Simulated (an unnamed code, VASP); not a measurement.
**One calculation of Rb3W, two programs**

```xyz
4
Lattice="5.7349 0.0000 0.0000 0.0000 5.7349 0.0000 0.0000 0.0000 5.7349" Properties=species:S:1:pos:R:3 pbc="T T T"
Rb    0.0000    2.8674    2.8674
Rb    2.8674    0.0000    2.8674
Rb    2.8674    2.8674    0.0000
W     0.0000    0.0000    0.0000
```

Alike in both runs: functional PBE; k mesh 8 × 8 × 8; occupations gaussian, width 0.1 eV; no spin polarisation.

The unnamed code relaxed the structure, and its values are those at the end. VASP's run is a single point on that final structure, the one shown.

```csv
,VASP,unnamed code
version,VASP 6.6.1,unnamed code
potentials or method,"VASP PAW PBE potentials, release 64 (Rb_sv, W_sv)","scalar-relativistic, plane waves, PAW"
plane-wave cutoff (eV),520,420
valence electrons in the cell,41,41
```

|  | VASP | unnamed code | unnamed code less VASP |
| --- | --- | --- | --- |
| gap on the k mesh at the Fermi level (eV) | none | none | - |
| pressure (GPa) | 0.0 | 0.0 | 0.00 |

A gap of «none» marks a metal or a gap that the smearing closes. The functional is the same, so the differences come from potentials, cutoffs and numerics.

Spin-orbit coupling is off throughout.

Time and hardware:

- unnamed code: 34 s of wall time on 1 thread of an Arm Neoverse V2, started by `dft run input.yaml --threads 1 --pin off --max-ram 2560MiB --backend cpu --events-out ev --progress --plain --runs-dir out`.

Each time is that of a single run on a host shared with other jobs, which can slow it. The unnamed code's time covers its whole relaxation, of 4 steps. The unnamed code was a development build.
